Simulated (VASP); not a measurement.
# Ti in VASP: single point with PBE+D3(BJ)

Aim: the single point of Ti with PBE+D3(BJ).

Program: VASP 6.6.1. These are calculated values, not measurements. Logs are shortened: lines on timing, memory, paths and dates and some standing lists are left out, and cuts for length are marked.

**1. The cell of the first run**

The cell holds a slab with vacuum, 1 atom: a = 6.153 Å, b = 6.153 Å, c = 25.264 Å, α = 90.00°, β = 90.00°, γ = 120.00°.

**2. Single point, PBE+D3(BJ), collinear spin**

The input, INCAR:

```
ALGO = Normal ; DIPOL = 0.5 0.5 0.575
EDIFF = 1E-6 ; ENCUT = 400
GGA = PE ; GGA_COMPAT = False
IDIPOL = 3 ; ISIF = 2
ISMEAR = 0 ; ISPIN = 2
IVDW = 12 ; LASPH = True
LCHARG = True ; LDIPOL = True
LELF = True ; LMAXMIX = 4
LORBIT = 11 ; LREAL = False
LVACPOTAV = True ; LVHAR = True
LWAVE = False ; MAGMOM = 2
NBANDS = 16 ; NELM = 200
NELMDL = -8 ; PREC = Accurate
SIGMA = 0.05
```

The input, KPOINTS:

```
k-points
0
Gamma
  6 6 1
```

The input, POSCAR:

```
Ti
1.0
    6.1529513354      0.0000000000      0.0000000000
   -3.0764756677      5.3286121647      0.0000000000
    0.0000000000      0.0000000000     25.2636701582
Ti
1
Direct
    0.3403339729      0.6806679458      0.5747062550
```

Potentials or basis: VASP PAW PBE potentials, release 64 (Ti_sv).

Launch:

```bash
$ cat potpaw_PBE.64/Ti_sv/POTCAR > POTCAR
$ mpirun -np 1 vasp_std > vasp.out
```

OUTCAR:

```text
EDIFF = 1E-6
   ENCUT = 400
   GGA = PE
   ISIF = 2
   ISMEAR = 0
   ISPIN = 2
   IVDW = 12
   LASPH = True
   LORBIT = 11
   LREAL = False
   NELM = 200
   NELMDL = -8
   PREC = Accurate
 IVDW          = 12

 ion  position               nearest neighbor table
   1  0.340  0.681  0.575-

  LATTYP: Found a hexagonal cell.
 ALAT       =     6.1529513354
 C/A-ratio  =     4.1059434377

  Lattice vectors:

 A1 = (   6.1529513354,   0.0000000000,   0.0000000000)
 A2 = (  -3.0764756677,   5.3286121647,   0.0000000000)
 A3 = (   0.0000000000,   0.0000000000,  25.2636701582)

Analysis of symmetry for initial positions (statically):
=====================================================================
 Subroutine PRICEL returns:
 Original cell was already a primitive cell.

 Routine SETGRP: Setting up the symmetry group for a
 hexagonal supercell.

 Subroutine GETGRP returns: Found 24 space group operations
 (whereof  2 operations were pure point group operations)
 out of a pool of 24 trial point group operations.

The static configuration has the point symmetry C_1h.
 The point group associated with its full space group is D_6h.

Analysis of symmetry for dynamics (positions and initial velocities):
=====================================================================
 Subroutine PRICEL returns:
 Original cell was already a primitive cell.

 Routine SETGRP: Setting up the symmetry group for a
 hexagonal supercell.

 Subroutine GETGRP returns: Found 24 space group operations
 (whereof  2 operations were pure point group operations)
 out of a pool of 24 trial point group operations.

The dynamic configuration has the point symmetry C_1h.
 The point group associated with its full space group is D_6h.

Analysis of structural, dynamic, and magnetic symmetry:
=====================================================================
 Subroutine PRICEL returns:
 Original cell was already a primitive cell.

 Routine SETGRP: Setting up the symmetry group for a
 hexagonal supercell.

 Subroutine GETGRP returns: Found 24 space group operations
 (whereof  2 operations were pure point group operations)
 out of a pool of 24 trial point group operations.

The overall configuration has the point symmetry C_1h.
 The point group associated with its full space group is D_6h.

 Subroutine INISYM returns: Found 24 space group operations
 (whereof  2 operations are pure point group operations),
 and found     1 'primitive' translations

----------------------------------------------------------------------------------------

[... 95 lines left out ...]
  Thomas-Fermi vector in A             =   1.347067
   LORBIT       =     11    0 simple, 1 ext, 2 COOP (PROOUT), +10 PAW based schemes
   GGA     = PE    functional components
   LHFCALC =     F    Hartree Fock is set to
   AEXX    =    0.0000 exact exchange contribution
   IVDW    =    12    specifies the selected vdW correction
   LEPSILON=     F    determine dielectric tensor
   LRPA    =     F    only Hartree local field effects (RPA)
 spin polarized calculation
 Gauss-broadening in eV      SIGMA  =   0.05
  energy-cutoff  :      400.00
  volume of cell :      828.31
 maximum number of plane-waves:     15078
   NGX = 21   NGY = 21   NGZ = 83

 dipolmoment           0.000000      0.000000      0.000001 electrons x Angstroem

 number of electron      11.9999996 magnetization       3.0774895

 dipolmoment           0.000000      0.000000     -0.000002 electrons x Angstroem

 Free energy of the ion-electron system (eV)
  ---------------------------------------------------
  ext. energy  EPLUGINS =         0.00000000
  ---------------------------------------------------
  free energy    TOTEN  =        -2.53466416 eV

  energy without entropy =       -2.51732483  energy(sigma->0) =       -2.52599450

 E-fermi :  -3.0062     XC(G=0):  -1.0279

 val. band max:       -3.0153266357   @ k =   0.3333  -0.0000   0.0000
 cond. band min:      -3.0053129255   @ k =   0.3333  -0.0000   0.0000
 fundamental gap:      0.0100137103
 Fermi energy:        -3.0061682738

 spin component 1

 k-point     1 :       0.0000    0.0000    0.0000
  band No.  band energies     occupation
      1     -60.8722      1.00000
      2     -37.3607      1.00000
      3     -37.1193      1.00000
      4     -37.1193      1.00000
      5      -4.4302      1.00000
      6      -3.6622      1.00000
[... 109 lines left out ...]
      2     -37.3607      1.00000
      3     -37.1193      1.00000
      4     -37.1193      1.00000
      5      -3.8075      1.00000
      6      -3.6020      1.00000
[... 8 lines left out ...]
     15       1.2493      0.00000
     16       1.6559      0.00000
 Fermi energy:        -3.0061682738

 spin component 2

 k-point     1 :       0.0000    0.0000    0.0000
  band No.  band energies     occupation
      1     -58.9003      1.00000
      2     -35.6673      1.00000
      3     -35.0095      1.00000
      4     -35.0095      1.00000
      5      -3.4563      1.00000
      6      -1.6237      0.00000
[... 110 lines left out ...]
      3     -35.0096      1.00000
      4     -35.0096      1.00000
      5      -2.6422      0.00000
      6      -1.6857      0.00000
[... 8 lines left out ...]
     15       1.4853      0.00000
     16       1.8675      0.00000

------------------------ aborting loop because EDIFF is reached ----------------------------------------

 Edisp (eV)   -0.06718

 E8    (eV) :    -0.0278

  FORCE on cell =-STRESS in cart. coord.  units (eV):
  Direction    XX          YY          ZZ          XY          YZ          ZX
  --------------------------------------------------------------------------------------
  -------------------------------------------------------------------------------------
  Total      -0.74714    -0.74714    -0.09511     0.00000     0.00000     0.00000
  in kB      -1.44517    -1.44517    -0.18397     0.00000     0.00000     0.00000
  external pressure =       -1.02 kB  Pullay stress =        0.00 kB

 VOLUME and BASIS-vectors are now :
 -----------------------------------------------------------------------------
  energy-cutoff  :      400.00
  volume of cell :      828.31
      direct lattice vectors                 reciprocal lattice vectors
     6.152951335  0.000000000  0.000000000     0.162523632  0.093833063  0.000000000
    -3.076475668  5.328612165  0.000000000     0.000000000  0.187666126  0.000000000
     0.000000000  0.000000000 25.263670158     0.000000000  0.000000000  0.039582531

 POSITION                                       TOTAL-FORCE (eV/Angst)
 -----------------------------------------------------------------------------------
     -0.00000      3.62702     14.51919         0.000000      0.000000      0.000000
 -----------------------------------------------------------------------------------
    total drift:                               -0.000001     -0.000088      0.000031

  FREE ENERGIE OF THE ION-ELECTRON SYSTEM (eV)
  ---------------------------------------------------
  free  energy   TOTEN  =        -2.6018411695 eV

  energy  without entropy=       -2.5845018363  energy(sigma->0) =       -2.59317150

 vacuum level on the upper side and lower side of the slab         0.330         0.330

 total charge

# of ion       s       p       d       tot
------------------------------------------
    1        2.228   5.915   1.998  10.141

 magnetization (x)

# of ion       s       p       d       tot
------------------------------------------
    1        0.117   0.002   1.997   2.116
```

OSZICAR:

```text
N       E                     dE             d eps       ncg     rms          rms(c)
DAV:   1     0.470316870456E+02    0.47032E+02   -0.47571E+03   568   0.341E+02
DAV:   2     0.761429884654E+01   -0.39417E+02   -0.38530E+02   656   0.128E+02
[... 29 lines left out ...]
DAV:  32    -0.253461011786E+01   -0.41303E-04   -0.59610E-06   576   0.989E-03    0.196E-03
DAV:  33    -0.253464353126E+01   -0.33413E-04   -0.56052E-06   536   0.829E-03    0.216E-03
DAV:  34    -0.253464941610E+01   -0.58848E-05   -0.32452E-06   536   0.804E-03    0.106E-03
DAV:  35    -0.253465859322E+01   -0.91771E-05   -0.15232E-06   488   0.596E-03    0.113E-03
DAV:  36    -0.253466323644E+01   -0.46432E-05   -0.11107E-06   488   0.509E-03    0.708E-04
DAV:  37    -0.253466416184E+01   -0.92540E-06   -0.22293E-07   448   0.235E-03
   1 F= -.26018412E+01 E0= -.25931715E+01  d E =-.173393E-01  mag=     3.0775
```

stdout:

```text
POSCAR found type information on POSCAR Ti
 POSCAR found :  1 types and       1 ions
 scaLAPACK will be used
 LDA part: xc-table for (Slater+PW92), standard interpolation
 POSCAR, INCAR and KPOINTS ok, starting setup
 FFT: planning ... GRIDC
 FFT: planning ... GRID_SOFT
 FFT: planning ... GRID
 WAVECAR not read
 entering main loop
 -----------------------------------------------------------------------------
|                                                                             |
|           W    W    AA    RRRRR   N    N  II  N    N   GGGG   !!!           |
|           W    W   A  A   R    R  NN   N  II  NN   N  G    G  !!!           |
|           W    W  A    A  R    R  N N  N  II  N N  N  G       !!!           |
|           W WW W  AAAAAA  RRRRR   N  N N  II  N  N N  G  GGG   !            |
|           WW  WW  A    A  R   R   N   NN  II  N   NN  G    G                |
|           W    W  A    A  R    R  N    N  II  N    N   GGGG   !!!           |
|                                                                             |
|     Did not find any points to average over, which means that no vacuum     |
|     field-free region was found. Please increase the size of  your cell     |
|     in the dimension of the dipole correction to obtain accurate            |
|     workfunction values.                                                    |
|                                                                             |
 -----------------------------------------------------------------------------
```

It took 4.4 min on 1 thread of Intel Xeon (Emerald Rapids), shared host; peak memory 0.83 GiB.

What came out:

| Item | Value |
| --- | --- |
| Free energy | -2.6018 eV |
| Net moment | 3.08 μB per cell |
| Site moments | Ti +2.12 μB |
| Valence electrons inside the program's atomic spheres | Ti 10.14 |
| Dispersion energy per atom | -0.067 eV |

Levels at points of the mesh, in eV from the Fermi level:
Spin up:
```tsv
k point	band 4	band 5	band 6	band 7	band 8	band 9	band 10	band 11	band 12	band 13
(0.00, 0.00, 0.00)	-34.11	-1.42	-0.66	-0.06	-0.06	0.30	0.30	1.41	3.06	3.27
(0.50, 0.00, 0.00)	-34.11	-0.89	-0.62	-0.05	0.02	0.23	0.28	1.12	2.06	2.70
```
Spin down:
```tsv
k point	band 1	band 2	band 3	band 4	band 5	band 6	band 7	band 8	band 9	band 10
(0.00, 0.00, 0.00)	-55.89	-32.66	-32.00	-32.00	-0.45	1.38	1.38	1.86	1.99	2.02
(0.50, 0.00, 0.00)	-55.89	-32.66	-32.00	-32.00	0.23	1.29	1.37	1.78	1.89	2.07
```
